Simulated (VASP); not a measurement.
# GaSb4 (P4/mmm) in VASP: a series of runs

The runs below take GaSb4 through single point, relaxation of cell and atoms, with PBE.

Program: VASP 6.6.1. These are calculated values, not measurements. Logs are shortened: lines on timing, memory, paths and dates and some standing lists are left out, and cuts for length are marked.

## (1) The cell of the first run

Symmetry: P4/mmm, No. 123, tetragonal system. Conventional cell: a = 4.505 Å, b = 4.505 Å, c = 7.831 Å, α = 90.00°, β = 90.00°, γ = 90.00°. Ga (site symmetry 4/mmm) has 8 Sb at 3.11 Å within 4.1 Å. Sb (site symmetry 2mm) has 2 Ga at 3.11 Å and 5 Sb at 3.19 to 3.55 Å within 4.1 Å.

The cell was generated, and may not be a known phase.

## (2) Single point, PBE

File INCAR:

```
  PREC = Accurate
  ENCUT = 520
  EDIFF = 1E-7
  ISMEAR = 0
  SIGMA = 0.1
  LREAL = F
  LASPH = T
  NELM = 60
  ALGO = Fast
  ISIF = 2
  LWAVE = F
  LCHARG = F
  GGA = PE
  NBANDS = 24
```

File KPOINTS:

```
regular mesh
0
Gamma
  4 4 2
```

File POSCAR:

```
GaSb4
1.0
    4.5053529400      0.0000000000      0.0000000000
    0.0000000000      4.5053529400      0.0000000000
    0.0000000000      0.0000000000      7.8311105700
Ga Sb
1 4
Direct
    0.5000000000      0.5000000000      0.0000000000
    0.0000000000      0.5000000000      0.7268193900
    0.5000000000      0.0000000000      0.7268193900
    0.0000000000      0.5000000000      0.2731806100
    0.5000000000      0.0000000000      0.2731806100
```

Potentials or basis: VASP PAW PBE potentials, release 64 (Ga_d, Sb).

On the command line:

```bash
cat potpaw_PBE.64/Ga_d/POTCAR potpaw_PBE.64/Sb/POTCAR > POTCAR
mpirun -np 1 vasp_std > vasp.out
```

OUTCAR:

```text
PREC = Accurate
   ENCUT = 520
   EDIFF = 1E-7
   ISMEAR = 0
   LREAL = F
   LASPH = T
   NELM = 60
   ISIF = 2
   GGA = PE

 ion  position               nearest neighbor table
   1  0.500  0.500  0.000-   2 3.11   3 3.11   4 3.11   5 3.11   3 3.11   5 3.11   2 3.11   4 3.11

   2  0.000  0.500  0.727-   1 3.11   1 3.11   3 3.19   3 3.19   3 3.19   3 3.19   4 3.55
   3  0.500  0.000  0.727-   1 3.11   1 3.11   2 3.19   2 3.19   2 3.19   2 3.19   5 3.55
   4  0.000  0.500  0.273-   1 3.11   1 3.11   5 3.19   5 3.19   5 3.19   5 3.19   2 3.55
   5  0.500  0.000  0.273-   1 3.11   1 3.11   4 3.19   4 3.19   4 3.19   4 3.19   3 3.55

  LATTYP: Found a simple tetragonal cell.
 ALAT       =     4.5053529400
 C/A-ratio  =     1.7381791558

  Lattice vectors:

 A1 = (   4.5053529400,   0.0000000000,   0.0000000000)
 A2 = (   0.0000000000,   4.5053529400,   0.0000000000)
 A3 = (   0.0000000000,   0.0000000000,   7.8311105700)

Analysis of symmetry for initial positions (statically):
=====================================================================
 Subroutine PRICEL returns:
 Original cell was already a primitive cell.

 Routine SETGRP: Setting up the symmetry group for a
 simple tetragonal supercell.

 Subroutine GETGRP returns: Found 16 space group operations
 (whereof 16 operations were pure point group operations)
 out of a pool of 16 trial point group operations.

The static configuration has the point symmetry D_4h.

Analysis of symmetry for dynamics (positions and initial velocities):
=====================================================================
 Subroutine PRICEL returns:
 Original cell was already a primitive cell.

 Routine SETGRP: Setting up the symmetry group for a
 simple tetragonal supercell.

 Subroutine GETGRP returns: Found 16 space group operations
 (whereof 16 operations were pure point group operations)
 out of a pool of 16 trial point group operations.

The dynamic configuration has the point symmetry D_4h.

 Subroutine INISYM returns: Found 16 space group operations
 (whereof 16 operations are pure point group operations),
 and found     1 'primitive' translations

----------------------------------------------------------------------------------------

                                     Primitive cell

  volume of cell :     158.9575

  direct lattice vectors                    reciprocal lattice vectors
     4.505352940  0.000000000  0.000000000     0.221958194  0.000000000  0.000000000
     0.000000000  4.505352940  0.000000000     0.000000000  0.221958194  0.000000000
     0.000000000  0.000000000  7.831110570     0.000000000  0.000000000  0.127695809

  length of vectors
     4.505352940  4.505352940  7.831110570     0.221958194  0.221958194  0.127695809

  position of ions in fractional coordinates (direct lattice)
     0.500000000  0.500000000  0.000000000
     0.000000000  0.500000000  0.726819390
     0.500000000  0.000000000  0.726819390
     0.000000000  0.500000000  0.273180610
     0.500000000  0.000000000  0.273180610

  ion indices of the primitive-cell ions
   primitive index   ion index
                 1           1
                 2           2
                 3           3
                 4           4
                 5           5

----------------------------------------------------------------------------------------

 KPOINTS: regular mesh

Automatic generation of k-mesh.
 Grid dimensions read from file:
 generate k-points for:    4    4    2

 Generating k-lattice:

  Cartesian coordinates                     Fractional coordinates (reciprocal lattice)
     0.055489548  0.000000000  0.000000000     0.250000000  0.000000000  0.000000000
     0.000000000  0.055489548  0.000000000     0.000000000  0.250000000  0.000000000
     0.000000000  0.000000000  0.063847905     0.000000000  0.000000000  0.500000000

  Length of vectors
     0.055489548  0.055489548  0.063847905

  Shift w.r.t. Gamma in fractional coordinates (k-lattice)
     0.000000000  0.000000000  0.000000000

 Subroutine IBZKPT returns following result:
 ===========================================

 Found     12 irreducible k-points:

 Following reciprocal coordinates:
            Coordinates               Weight
  0.000000  0.000000  0.000000      1.000000
  0.250000  0.000000  0.000000      4.000000
  0.500000  0.000000  0.000000      2.000000
  0.250000  0.250000  0.000000      4.000000
  0.500000  0.250000  0.000000      4.000000
  0.500000  0.500000  0.000000      1.000000
  0.000000  0.000000  0.500000      1.000000
  0.250000  0.000000  0.500000      4.000000
  0.500000  0.000000  0.500000      2.000000
  0.250000  0.250000  0.500000      4.000000
  0.500000  0.250000  0.500000      4.000000
  0.500000  0.500000  0.500000      1.000000
   k-points           NKPTS =     12   k-points in BZ     NKDIM =     12   number of bands    NBANDS=     24
   number of dos      NEDOS =    301   number of ions     NIONS =      5
   total plane-waves  NPLWV =  77760
   dimension x,y,z NGX =    36 NGY =   36 NGZ =   60
   dimension x,y,z NGXF=    72 NGYF=   72 NGZF=  120
   ions per type =               1   4
   NGX,Y,Z   is equivalent  to a cutoff of  13.28, 13.28, 12.74 a.u.
   NGXF,Y,Z  is equivalent  to a cutoff of  26.57, 26.57, 25.47 a.u.
 SYSTEM =  unknown system
   PREC   = accura    normal or accurate (medium, high low for compatibility)
   ISTART =      0    job   : 0-new  1-cont  2-samecut
   ICHARG =      2    charge: 1-file 2-atom 10-const
   ISPIN  =      1    spin polarized calculation?
   LNONCOLLINEAR =      F non collinear calculations
   LSORBIT =      F    spin-orbit coupling
   LASPH  =      T    aspherical Exc in radial PAW
   ENCUT  =  520.0 eV  38.22 Ry    6.18 a.u.   8.38  8.38 14.56*2*pi/ulx,y,z
   NELM   =     60;   NELMIN=  2; NELMDL= -5     # of ELM steps
   EDIFF  = 0.1E-06   stopping-criterion for ELM
   LREAL  =      F    real-space projection
   EDIFFG = 0.1E-05   stopping-criterion for IOM
   NSW    =      0    number of steps for IOM
   IBRION =     -1    ionic relax: 0-MD 1-quasi-New 2-CG
   NFREE  =      0    steps in history (QN), initial steepest desc. (CG)
   ISIF   =      2    stress and relaxation
   ISYM   =      2    0-nonsym 1-usesym 2-fastsym
   POTIM  = 0.5000    time-step for ionic-motion
   TEBEG  =    0.0;   TEEND  =   0.0 temperature during run
   PSTRESS=    0.0 pullay stress
   NELECT =      33.0000    total number of electrons
   NUPDOWN=      -1.0000    fix difference up-down
   EMIN   =  10.00;   EMAX   =-10.00  energy-range for DOS
   EFERMI =   0.00;   METHOD = LEGACY
   ISMEAR =     0;   SIGMA  =   0.10  broadening in eV -4-tet -1-fermi 0-gaus
   EFERMI_NEDOS =   21; number of points for ismear=-14 and -15
   IALGO  =     68    algorithm
   IMIX   =      4    mixing-type and parameters
     AMIX     =   0.40;   BMIX     =  1.00
     AMIX_MAG =   1.60;   BMIX_MAG =  1.00
  volume/ion in A,a.u.               =      31.79       214.54
  Fermi-wavevector in a.u.,A,eV,Ry     =   0.969362  1.831828 12.784877  0.939662
  Thomas-Fermi vector in A             =   2.099408
   LORBIT       =      0    0 simple, 1 ext, 2 COOP (PROOUT), +10 PAW based schemes
   GGA     = PE    functional components
   LHFCALC =     F    Hartree Fock is set to
   AEXX    =    0.0000 exact exchange contribution
   IVDW    =     0    specifies the selected vdW correction
   LEPSILON=     F    determine dielectric tensor
   LRPA    =     F    only Hartree local field effects (RPA)
 non-spin polarized calculation
 RMM-DIIS sequential band-by-band and
 Gauss-broadening in eV      SIGMA  =   0.10
  energy-cutoff  :      520.00
  volume of cell :      158.96
 maximum number of plane-waves:      4305
 NGX is ok and might be reduce to    36

 number of electron      32.9999996 magnetization

 Free energy of the ion-electron system (eV)
  ---------------------------------------------------
  ext. energy  EPLUGINS =         0.00000000
  ---------------------------------------------------
  free energy    TOTEN  =       -18.46843436 eV

  energy without entropy =      -18.44127200  energy(sigma->0) =      -18.45485318

 E-fermi :   5.2080     XC(G=0):  -9.1556

 val. band max:        5.2019214553   @ k =   0.2500   0.0000   0.5000
 cond. band min:       5.2711178292   @ k =   0.5000   0.0000   0.5000
 fundamental gap:      0.0691963739
 Fermi energy:         5.2079752624

 k-point     1 :       0.0000    0.0000    0.0000
  band No.  band energies     occupation
      1      -9.3480      2.00000
      2      -9.3480      2.00000
      3      -9.3439      2.00000
      4      -9.3368      2.00000
      5      -9.3205      2.00000
      6      -6.1770      2.00000
[... 16 lines left out ...]
     23       9.1730      0.00000
     24       9.1744      0.00000

 k-point     2 :       0.2500    0.0000    0.0000
  band No.  band energies     occupation
      1      -9.3546      2.00000
      2      -9.3477      2.00000
      3      -9.3400      2.00000
      4      -9.3356      2.00000
      5      -9.3215      2.00000
      6      -5.7485      2.00000
[... 16 lines left out ...]
     23       8.5799      0.00000
     24       8.7922      0.00000

 k-point     3 :       0.5000    0.0000    0.0000
  band No.  band energies     occupation
      1      -9.3610      2.00000
      2      -9.3474      2.00000
      3      -9.3370      2.00000
      4      -9.3336      2.00000
      5      -9.3226      2.00000
      6      -4.6444      2.00000
[... 16 lines left out ...]
     23       8.8200      0.00000
     24       9.1615      0.00000

 k-point     4 :       0.2500    0.2500    0.0000
  band No.  band energies     occupation
      1      -9.3545      2.00000
      2      -9.3536      2.00000
      3      -9.3356      2.00000
      4      -9.3347      2.00000
      5      -9.3227      2.00000
      6      -5.3375      2.00000
[... 16 lines left out ...]
     23      10.0786      0.00000
     24      10.1855      0.00000

 k-point     5 :       0.5000    0.2500    0.0000
  band No.  band energies     occupation
      1      -9.3603      2.00000
      2      -9.3536      2.00000
      3      -9.3339      2.00000
      4      -9.3311      2.00000
      5      -9.3239      2.00000
      6      -4.2973      2.00000
[... 16 lines left out ...]
     23       9.1693      0.00000
     24       9.3082      0.00000

 k-point     6 :       0.5000    0.5000    0.0000
  band No.  band energies     occupation
      1      -9.3596      2.00000
      2      -9.3596      2.00000
      3      -9.3327      2.00000
      4      -9.3267      2.00000
      5      -9.3252      2.00000
      6      -3.7677      2.00000
[... 16 lines left out ...]
     23      10.4773      0.00000
     24      10.7380      0.00000

 k-point     7 :       0.0000    0.0000    0.5000
  band No.  band energies     occupation
      1      -9.3480      2.00000
      2      -9.3480      2.00000
      3      -9.3439      2.00000
      4      -9.3365      2.00000
      5      -9.3205      2.00000
      6      -5.8042      2.00000
[... 16 lines left out ...]
     23       8.9433      0.00000
     24       9.7832      0.00000

 k-point     8 :       0.2500    0.0000    0.5000
  band No.  band energies     occupation
      1      -9.3548      2.00000
      2      -9.3478      2.00000
      3      -9.3400      2.00000
      4      -9.3354      2.00000
      5      -9.3215      2.00000
      6      -5.3739      2.00000
[... 16 lines left out ...]
     23       9.1773      0.00000
     24       9.2952      0.00000

 k-point     9 :       0.5000    0.0000    0.5000
  band No.  band energies     occupation
      1      -9.3613      2.00000
      2      -9.3475      2.00000
      3      -9.3370      2.00000
      4      -9.3335      2.00000
      5      -9.3226      2.00000
      6      -4.2769      2.00000
[... 16 lines left out ...]
     23       9.5008      0.00000
     24      10.4228      0.00000

 k-point    10 :       0.2500    0.2500    0.5000
  band No.  band energies     occupation
      1      -9.3547      2.00000
      2      -9.3537      2.00000
      3      -9.3355      2.00000
      4      -9.3346      2.00000
      5      -9.3227      2.00000
      6      -4.9663      2.00000
[... 16 lines left out ...]
     23       9.7093      0.00000
     24       9.7283      0.00000

 k-point    11 :       0.5000    0.2500    0.5000
  band No.  band energies     occupation
      1      -9.3605      2.00000
      2      -9.3537      2.00000
      3      -9.3339      2.00000
      4      -9.3310      2.00000
      5      -9.3239      2.00000
      6      -3.9047      2.00000
[... 16 lines left out ...]
     23       8.9176      0.00000
     24      10.3795      0.00000

 k-point    12 :       0.5000    0.5000    0.5000
  band No.  band energies     occupation
      1      -9.3598      2.00000
      2      -9.3598      2.00000
      3      -9.3327      2.00000
      4      -9.3267      2.00000
      5      -9.3252      2.00000
      6      -3.4953      2.00000
[... 16 lines left out ...]
     23      10.8592      0.00000
     24      10.8631      0.00000

------------------------ aborting loop because EDIFF is reached ----------------------------------------

  FORCE on cell =-STRESS in cart. coord.  units (eV):
  Direction    XX          YY          ZZ          XY          YZ          ZX
  --------------------------------------------------------------------------------------
  -------------------------------------------------------------------------------------
  Total       -2.7169380     -2.7169380     -4.4943799      0.0000000     -0.0000000     -0.0000000
  in kB      -27.3847840    -27.3847840    -45.3001221      0.0000000     -0.0000000     -0.0000000
  external PRESSURE =     -33.3565634 kB  Pullay stress =       0.0000000 kB

 VOLUME and BASIS-vectors are now :
 -----------------------------------------------------------------------------
  energy-cutoff  :      520.00
  volume of cell :      158.96
      direct lattice vectors                 reciprocal lattice vectors
     4.505352940  0.000000000  0.000000000     0.221958194  0.000000000  0.000000000
     0.000000000  4.505352940  0.000000000     0.000000000  0.221958194  0.000000000
     0.000000000  0.000000000  7.831110570     0.000000000  0.000000000  0.127695809

 POSITION                                       TOTAL-FORCE (eV/Angst)
 -----------------------------------------------------------------------------------
      2.25268      2.25268      0.00000         0.000000     -0.000000     -0.000000
      0.00000      2.25268      5.69180        -0.000000     -0.000000     -0.223762
      2.25268      0.00000      5.69180         0.000000      0.000000     -0.223762
      0.00000      2.25268      2.13931         0.000000     -0.000000      0.223762
      2.25268      0.00000      2.13931         0.000000      0.000000      0.223762
 -----------------------------------------------------------------------------------
    total drift:                                0.000000      0.000000      0.000000

  FREE ENERGIE OF THE ION-ELECTRON SYSTEM (eV)
  ---------------------------------------------------
  free  energy   TOTEN  =       -18.4684343604 eV

  energy  without entropy=      -18.4412720023  energy(sigma->0) =      -18.45485318
```

Run time: 80 s. Hardware: 1 thread of Oxide Virtual Turin-like, shared host; peak memory 0.24 GiB.

What came out:

| Item | Value |
| --- | --- |
| Free energy | -18.4684 eV |
| Pressure | -3.3 GPa |
| Largest force | 0.224 eV/Å |
| Band gap on the k mesh | zero (an odd number of electrons rules out a gap without spin polarisation) |

Forces in eV/Å, atoms in the order of the input:
```
Ga   0.000  0.000  0.000
Sb   0.000  0.000 -0.224
Sb   0.000  0.000 -0.224
Sb   0.000  0.000  0.224
Sb   0.000  0.000  0.224
```

Levels at points of the mesh, in eV from the Fermi level:
```csv
k point,band 13,band 14,band 15,band 16,band 17,band 18,band 19,band 20
"(0.00, 0.00, 0.00)",-2.08,-2.08,-0.88,-0.52,-0.09,2.32,2.32,2.95
"(0.50, 0.00, 0.00)",-1.02,-0.58,-0.48,-0.14,-0.14,0.10,0.67,1.03
"(0.50, 0.50, 0.00)",-3.70,-2.63,-2.63,-1.97,1.66,1.66,2.66,4.15
"(0.00, 0.00, 0.50)",-2.64,-2.53,-2.53,0.94,1.03,1.92,2.30,2.79
"(0.50, 0.00, 0.50)",-1.39,-1.06,-0.60,-0.40,-0.38,-0.13,-0.11,0.06
"(0.50, 0.50, 0.50)",-3.95,-1.16,-1.04,-1.04,-0.98,-0.98,2.26,4.12
```

Caveat: the k points lie up to 0.40 Å⁻¹ apart, too coarse for converged energies and pressures of a metal; spin-orbit coupling is left out, which moves the levels of the heavy elements; an odd number of electrons without spin polarisation forces a metal; a magnetic or distorted state may lie lower.

[end of part 1 of 2]

The gap in the log of VASP goes by the Fermi energy; the results here count the filled bands.